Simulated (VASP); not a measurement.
# Rb2PtS3 (Immm) in VASP: single point with PBEsol

Aim: the single point of Rb2PtS3 with PBEsol.

All numbers are computed with VASP 6.6.1; they aren't measurements. Logs are shortened: lines on timing, memory, paths and dates and some standing lists are left out, and cuts for length are marked.

## 1. The cell of the first run

The structure is orthorhombic, space group Immm (No. 71). Conventional cell: a = 3.642 Å, b = 5.796 Å, c = 13.793 Å, α = 90.00°, β = 90.00°, γ = 90.00°. Within 4.1 Å of Rb (site symmetry mm2) lie 6 S at 3.09 to 3.40 Å and 6 Rb at 3.64 to 3.87 Å. Within 3.1 Å of Pt (site symmetry mmm) lie 6 S at 2.35 to 2.90 Å. S (site symmetry mmm) has 2 Pt at 2.90 Å and 4 Rb at 3.13 Å and 10 S at 3.64 to 3.73 Å within 3.8 Å. S (site symmetry mm2) has 2 Pt at 2.35 Å and 1 S at 2.97 Å and 2 Rb at 3.09 Å within 3.1 Å.

## 2. Single point, PBEsol

INCAR reads:

```
PREC = Accurate
ENCUT = 500
EDIFF = 1E-6
ISMEAR = -1
SIGMA = 0.03
LREAL = F
LASPH = T
NELM = 120
ALGO = Normal
ISIF = 2
LWAVE = F
LCHARG = F
GGA = PS
NBANDS = 32
GGA_COMPAT = F
```

KPOINTS reads:

```
regular mesh
0
Gamma
  6 6 6
```

POSCAR reads:

```
Rb2PtS3
1.0
   -1.8209251887      2.8980029661      6.8967496864
    1.8209251887     -2.8980029661      6.8967496864
    1.8209251887      2.8980029661     -6.8967496864
Rb Pt S
2 1 3
Direct
    0.6845329830      0.6845329830      0.0000000000
    0.3154670170      0.3154670170      0.0000000000
    0.0000000000      0.0000000000      0.0000000000
    0.5000000000      0.0000000000      0.5000000000
    0.1075958107      0.6075958107      0.5000000000
    0.8924041893      0.3924041893      0.5000000000
```

Potentials or basis: VASP PAW PBE potentials, release 64 (Rb_sv, Pt, S).

Launch:

```console
cat potpaw_PBE.64/Rb_sv/POTCAR potpaw_PBE.64/Pt/POTCAR potpaw_PBE.64/S/POTCAR > POTCAR
mpirun -np 1 vasp_std > vasp.out
```

OUTCAR:

```text
PREC = Accurate
   ENCUT = 500
   EDIFF = 1E-6
   ISMEAR = -1
   LREAL = F
   LASPH = T
   NELM = 120
   ISIF = 2
   GGA = PS

 ion  position               nearest neighbor table
   1  0.685  0.685  0.000-   5 3.09   5 3.09   4 3.13   4 3.13   6 3.40   6 3.40   2 3.87   2 3.87
                             2 3.87   2 3.87   3 4.27   3 4.27   3 4.27   3 4.27   3 4.35   2 5.09
   2  0.315  0.315  0.000-   6 3.09   6 3.09   4 3.13   4 3.13   5 3.40   5 3.40   1 3.87   1 3.87
                             1 3.87   1 3.87   3 4.27   3 4.27   3 4.27   3 4.27   3 4.35   1 5.09
   3  0.000  0.000  0.000-   6 2.35   5 2.35   5 2.35   6 2.35   4 2.90   4 2.90   1 4.27   1 4.27
                             1 4.27   2 4.27   2 4.27   2 4.27   1 4.27   2 4.27   2 4.35   1 4.35
   4  0.500  0.000  0.500-   3 2.90   3 2.90   1 3.13   1 3.13   2 3.13   2 3.13
   5  0.108  0.608  0.500-   3 2.35   3 2.35   1 3.09   1 3.09   2 3.40   2 3.40
   6  0.892  0.392  0.500-   3 2.35   3 2.35   2 3.09   2 3.09   1 3.40   1 3.40

  LATTYP: Found a body centered orthorhombic cell.
 ALAT       =     3.6418503774
 B/A-ratio  =     1.5915002901
 C/A-ratio  =     3.7874975475

  Lattice vectors:

 A1 = (  -1.8209251887,   2.8980029661,   6.8967496864)
 A2 = (   1.8209251887,  -2.8980029661,   6.8967496864)
 A3 = (   1.8209251887,   2.8980029661,  -6.8967496864)

Analysis of symmetry for initial positions (statically):
=====================================================================
 Subroutine PRICEL returns:
 Original cell was already a primitive cell.

 Routine SETGRP: Setting up the symmetry group for a
 body centered orthorhombic supercell.

 Subroutine GETGRP returns: Found  8 space group operations
 (whereof  8 operations were pure point group operations)
 out of a pool of  8 trial point group operations.

The static configuration has the point symmetry D_2h.

Analysis of symmetry for dynamics (positions and initial velocities):
=====================================================================
 Subroutine PRICEL returns:
 Original cell was already a primitive cell.

 Routine SETGRP: Setting up the symmetry group for a
 body centered orthorhombic supercell.

 Subroutine GETGRP returns: Found  8 space group operations
 (whereof  8 operations were pure point group operations)
 out of a pool of  8 trial point group operations.

The dynamic configuration has the point symmetry D_2h.

 Subroutine INISYM returns: Found  8 space group operations
 (whereof  8 operations are pure point group operations),
[... 105 lines left out ...]
   LREAL  =      F    real-space projection
   EDIFFG = 0.1E-04   stopping-criterion for IOM
   NSW    =      0    number of steps for IOM
   IBRION =     -1    ionic relax: 0-MD 1-quasi-New 2-CG
   NFREE  =      0    steps in history (QN), initial steepest desc. (CG)
   ISIF   =      2    stress and relaxation
   ISYM   =      2    0-nonsym 1-usesym 2-fastsym
   POTIM  = 0.5000    time-step for ionic-motion
   TEBEG  =    0.0;   TEEND  =   0.0 temperature during run
   PSTRESS=    0.0 pullay stress
   NELECT =      46.0000    total number of electrons
   NUPDOWN=      -1.0000    fix difference up-down
   EMIN   =  10.00;   EMAX   =-10.00  energy-range for DOS
   EFERMI =   0.00;   METHOD = LEGACY
   ISMEAR =    -1;   SIGMA  =   0.03  broadening in eV -4-tet -1-fermi 0-gaus
   EFERMI_NEDOS =   21; number of points for ismear=-14 and -15
   IALGO  =     38    algorithm
   IMIX   =      4    mixing-type and parameters
     AMIX     =   0.40;   BMIX     =  1.00
     AMIX_MAG =   1.60;   BMIX_MAG =  1.00
  volume/ion in A,a.u.               =      24.26       163.73
  Fermi-wavevector in a.u.,A,eV,Ry     =   1.115053  2.107145 16.916722  1.243344
  Thomas-Fermi vector in A             =   2.251654
   LORBIT       =      0    0 simple, 1 ext, 2 COOP (PROOUT), +10 PAW based schemes
   GGA     = PS    functional components
   LHFCALC =     F    Hartree Fock is set to
   AEXX    =    0.0000 exact exchange contribution
   IVDW    =     0    specifies the selected vdW correction
   LEPSILON=     F    determine dielectric tensor
   LRPA    =     F    only Hartree local field effects (RPA)
 non-spin polarized calculation
  energy-cutoff  :      500.00
  volume of cell :      145.58
 maximum number of plane-waves:      3719
   NGX = 29   NGY = 29   NGZ = 29

 number of electron      46.0000001 magnetization

 Free energy of the ion-electron system (eV)
  ---------------------------------------------------
  ext. energy  EPLUGINS =         0.00000000
  ---------------------------------------------------
  free energy    TOTEN  =       -25.33748293 eV

  energy without entropy =      -25.32503295  energy(sigma->0) =      -25.33125794

 E-fermi :   3.3214     XC(G=0):  -9.5101

 val. band max:        3.3145774611   @ k =   0.1667   0.0000   0.0000
 cond. band min:       3.3220632086   @ k =  -0.3333   0.3333   0.3333
 fundamental gap:      0.0074857475
 Fermi energy:         3.3214332200

 k-point     1 :       0.0000    0.0000    0.0000
  band No.  band energies     occupation
      1     -23.2473      2.00000
      2     -23.1558      2.00000
      3     -10.2639      2.00000
      4      -8.9433      2.00000
      5      -8.5400      2.00000
      6      -7.8399      2.00000
[... 829 lines left out ...]
     31       9.7388      0.00000
     32       9.7553      0.00000

 [... further k-points ...]

------------------------ aborting loop because EDIFF is reached ----------------------------------------

  FORCE on cell =-STRESS in cart. coord.  units (eV):
  Direction    XX          YY          ZZ          XY          YZ          ZX
  --------------------------------------------------------------------------------------
  -------------------------------------------------------------------------------------
  Total       -0.0198080      0.0371309      0.0176895     -0.0000000      0.0000000      0.0000000
  in kB       -0.2180002      0.4086488      0.1946845     -0.0000000      0.0000000      0.0000000
  external PRESSURE =       0.1284444 kB  Pullay stress =       0.0000000 kB

 VOLUME and BASIS-vectors are now :
 -----------------------------------------------------------------------------
  energy-cutoff  :      500.00
  volume of cell :      145.58
      direct lattice vectors                 reciprocal lattice vectors
    -1.820925189  2.898002966  6.896749686     0.000000000  0.172532605  0.072497919
     1.820925189 -2.898002966  6.896749686     0.274585690  0.000000000  0.072497919
     1.820925189  2.898002966 -6.896749686     0.274585690  0.172532605  0.000000000

 POSITION                                       TOTAL-FORCE (eV/Angst)
 -----------------------------------------------------------------------------------
      0.00000      0.00000      9.44211         0.000000     -0.000000      0.008818
      0.00000      0.00000      4.35139         0.000000      0.000000     -0.008818
      0.00000      0.00000      0.00000        -0.000000     -0.000000      0.000000
      0.00000      2.89800      0.00000        -0.000000     -0.000000      0.000000
      1.82093      0.00000      1.48412        -0.000000     -0.000000     -0.021038
      0.00000      2.89800      5.41263         0.000000      0.000000      0.021038
 -----------------------------------------------------------------------------------
    total drift:                                0.000000     -0.000000     -0.000000

  FREE ENERGIE OF THE ION-ELECTRON SYSTEM (eV)
  ---------------------------------------------------
  free  energy   TOTEN  =       -25.3374829259 eV

  energy  without entropy=      -25.3250329478  energy(sigma->0) =      -25.33125794
```

OSZICAR:

```text
N       E                     dE             d eps       ncg     rms          rms(c)
DAV:   1     0.260740014229E+03    0.26074E+03   -0.20362E+04  2952   0.123E+03
DAV:   2    -0.110071022460E+02   -0.27175E+03   -0.25865E+03  3928   0.249E+02
DAV:   3    -0.278646116695E+02   -0.16858E+02   -0.16660E+02  3840   0.615E+01
DAV:   4    -0.283287566635E+02   -0.46414E+00   -0.46302E+00  4560   0.947E+00
DAV:   5    -0.283348322742E+02   -0.60756E-02   -0.60746E-02  3792   0.111E+00    0.178E+01
DAV:   6    -0.268422240082E+02    0.14926E+01   -0.36500E+01  3088   0.246E+01    0.159E+01
DAV:   7    -0.253987218947E+02    0.14435E+01   -0.51556E+00  3152   0.129E+01    0.644E+00
DAV:   8    -0.253653148994E+02    0.33407E-01   -0.87697E-01  3632   0.437E+00    0.292E+00
DAV:   9    -0.253375909114E+02    0.27724E-01   -0.12872E-01  3632   0.202E+00    0.698E-01
DAV:  10    -0.253363453825E+02    0.12455E-02   -0.24205E-02  3832   0.698E-01    0.382E-01
DAV:  11    -0.253370715300E+02   -0.72615E-03   -0.19007E-03  3728   0.206E-01    0.178E-01
DAV:  12    -0.253374521496E+02   -0.38062E-03   -0.72290E-04  3696   0.137E-01    0.397E-02
DAV:  13    -0.253374733191E+02   -0.21169E-04   -0.50176E-05  3976   0.381E-02    0.216E-02
DAV:  14    -0.253374817293E+02   -0.84102E-05   -0.18192E-05  3664   0.214E-02    0.549E-03
DAV:  15    -0.253374828745E+02   -0.11452E-05   -0.23974E-06  3072   0.859E-03    0.307E-03
DAV:  16    -0.253374829259E+02   -0.51394E-07   -0.22220E-07  2416   0.233E-03
   1 F= -.25337483E+02 E0= -.25331258E+02  d E =-.124500E-01
```

stdout:

```text
POSCAR found type information on POSCAR RbPtS
 POSCAR found :  3 types and       6 ions
 scaLAPACK will be used
 -----------------------------------------------------------------------------
|                                                                             |
|                                                                             |
|     You enforced a specific xc type in the INCAR file but a different       |
|     I HOPE YOU KNOW WHAT YOU ARE DOING!                                     |
|                                                                             |
 -----------------------------------------------------------------------------

 LDA part: xc-table for (Slater+PW92), standard interpolation
 POSCAR, INCAR and KPOINTS ok, starting setup
 FFT: planning ... GRIDC
 FFT: planning ... GRID_SOFT
 FFT: planning ... GRID
 WAVECAR not read
 entering main loop
```

Wall time 11 min (1 thread of Intel Xeon (Emerald Rapids), shared host); peak memory 0.55 GiB.

Results:

| Item | Value |
| --- | --- |
| Free energy | -25.3375 eV |
| Pressure | 0.0 GPa |
| Largest force | 0.021 eV/Å |
| Band gap on the k mesh | zero (bands 23 and 24 overlap by 0.48 eV) |

Forces in eV/Å, atoms in the order of the input:
```
Rb   0.000  0.000  0.009
Rb   0.000  0.000 -0.009
Pt   0.000  0.000  0.000
S    0.000  0.000  0.000
S    0.000  0.000 -0.021
S    0.000  0.000  0.021
```

Caveat: the PAW data sets were made with another functional, which shifts forces and pressure a little; spin-orbit coupling is left out, which moves the levels of the heavy elements.
